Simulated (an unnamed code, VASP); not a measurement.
## Two plane-wave programs on BaS

INCAR

```
PREC = Accurate
ENCUT = 600
EDIFF = 1E-6
ISMEAR = -1
SIGMA = 0.1
LREAL = F
LASPH = T
NELM = 60
ALGO = Normal
ISIF = 3
LWAVE = F
LCHARG = F
GGA = CA
IBRION = 2
NSW = 60
EDIFFG = -0.005
```

Contents of KPOINTS:

```
Automatic mesh
0
Gamma
  11 11 11
```

POSCAR

```
BaS
1.0
    0.0000000000      2.9384922382      2.9384922382
    2.9384922382      0.0000000000      2.9384922382
    2.9384922382      2.9384922382      0.0000000000
Ba S
1 1
Direct
    0.0000000000      0.0000000000      0.0000000000
    0.5000000000      0.5000000000      0.5000000000
```

Input for the unnamed code:

```yaml
crystal:
  lattice:
    - [0.0, 2.9384922382, 2.9384922382]
    - [2.9384922382, 0.0, 2.9384922382]
    - [2.9384922382, 2.9384922382, 0.0]
  atoms:
    - { symbol: Ba, position: [0.0, 0.0, 0.0] }
    - { symbol: S, position: [0.5, 0.5, 0.5] }
kpoints:
  mp_grid: { grid: [11, 11, 11] }
scf:
  occupations: { method: fermi_dirac, width: 0.1 }
hamiltonian:
  xc: lda
  pseudopotentials: { kind: paw }
output:
  forces: true
  stress: true
relax:
  f_tol: 0.005
  max_steps: 40
  cell: {}
```

Alike in both runs: task relaxation of cell and atoms; functional LDA; k mesh 11 × 11 × 11; occupations fermi-dirac, width 0.1 eV; no spin polarisation.

|  | VASP | unnamed code |
| --- | --- | --- |
| version | VASP 6.6.1 | unnamed code |
| potentials or method | VASP PAW LDA potentials, release 64 (Ba_sv, S) | PAW with the unnamed code's default frozen-core files, scalar-relativistic |
| plane-wave cutoff (eV) | 600 | 420 |
| valence electrons in the cell | 16 | 16 |

|  | VASP | unnamed code | unnamed code less VASP |
| --- | --- | --- | --- |
| relaxed volume (Å³/atom) | 31.29 | 30.81 | -0.486 |
| relaxed length of the cell vector where the two differ most in proportion (Å) | 4.457 | 4.433 | -0.0232 |

LDA's correlation is that of Perdew and Zunger in VASP and of Perdew and Wang (1992) in the unnamed code.

Neither program's run includes spin-orbit coupling. Noted on VASP's run: the volume moved by over 15 %.

Run times:

- unnamed code: 11 s of wall time on 1 thread of an Arm Neoverse V2, started by `dft run input.yaml --threads 1 --pin off --max-ram 2048MiB --backend cpu --events-out ev --progress --plain --runs-dir out`.

Each time is that of a single run on a host shared with other jobs, which can slow it. The unnamed code's time covers its whole relaxation, of 6 steps. The unnamed code was a development build.
